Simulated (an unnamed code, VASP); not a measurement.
GaN in VASP and in the unnamed code

INCAR

```
PREC = Accurate ; ENCUT = 520
EDIFF = 1E-6 ; ISMEAR = 0
SIGMA = 0.04 ; LREAL = False
LASPH = True ; NELM = 120
ALGO = Normal ; ISIF = 2
LWAVE = False ; LCHARG = False
LDIPOL = True ; IDIPOL = 3
DIPOL = 0.5 0.5 0.641 ; GGA = CA
NBANDS = 16 ; GGA_COMPAT = False
NELMDL = -8
```

File KPOINTS:

```
regular mesh
0
Gamma
  12 12 1
```

POSCAR

```
GaN
1.0
    3.2137010624      0.0000000000      0.0000000000
   -1.6068505312      2.7831467602      0.0000000000
    0.0000000000      0.0000000000     21.1200000000
Ga N
1 1
Direct
    0.3333333333      0.6666666667      0.6403640297
    0.0000000000      0.0000000000      0.6423208528
```

Input for the unnamed code:

```yaml
crystal:
  lattice:
    - [3.2137010624, 0.0, 0.0]
    - [-1.6068505312, 2.7831467602, 0.0]
    - [0.0, 0.0, 21.12]
  atoms:
    - { symbol: Ga, position: [0.3333333333, 0.6666666667, 0.6403640297] }
    - { symbol: "N", position: [0.0, 0.0, 0.6423208528] }
basis:
  ecutwfc: 420
kpoints:
  mp_grid: { grid: [12, 12, 1] }
hamiltonian:
  xc: lda
  pseudopotentials: { kind: paw, paw: { folder: soft_1 } }
scf:
  occupations: { method: gaussian, width: 0.04 }
  n_extra_bands: 6
  max_iter: 160
output:
  forces: true
  eigenvalues: true
efield:
  axis: 3
  dipole_correction: true
```

Alike in both runs: task single point; functional LDA; k mesh 12 × 12 × 1; occupations gaussian, width 0.04 eV; no spin polarisation.

|  | VASP | unnamed code |
| --- | --- | --- |
| version | VASP 6.6.1 | unnamed code |
| potentials or method | VASP PAW LDA potentials, release 64 (Ga_d, N), cutoff 520 eV | scalar-relativistic, plane waves, PAW |
| valence electrons in the cell | 18 | 18 |

```tsv
	VASP	unnamed code	unnamed code less VASP
gap on the k mesh at the Fermi level (eV)	2.13	2.12	-0.008
least direct gap on the mesh (eV)	2.48	2.48	-0.006
rms of the force components (eV/Å)	0.106	0.107	+0.0017
```

The unnamed code warns that its potentials were made for another functional, while VASP's fit it. LDA's correlation is that of Perdew and Zunger in VASP and of Perdew and Wang (1992) in the unnamed code. Atom by atom the forces differ by 0.002 eV/Å (rms over components).

How long it took:

- unnamed code: 5.2 s of wall time on 2 threads of an Intel Xeon Platinum 8259CL (Skylake/Cascade Lake), started by `dft run input.yaml --threads 2 --pin off --max-ram 5120MiB --backend cpu --events-out ev --progress --plain --runs-dir out`.

Each time is that of a single run on a host shared with other jobs, which can slow it. A run may also have computed things that aren't shown. The unnamed code was a development build.
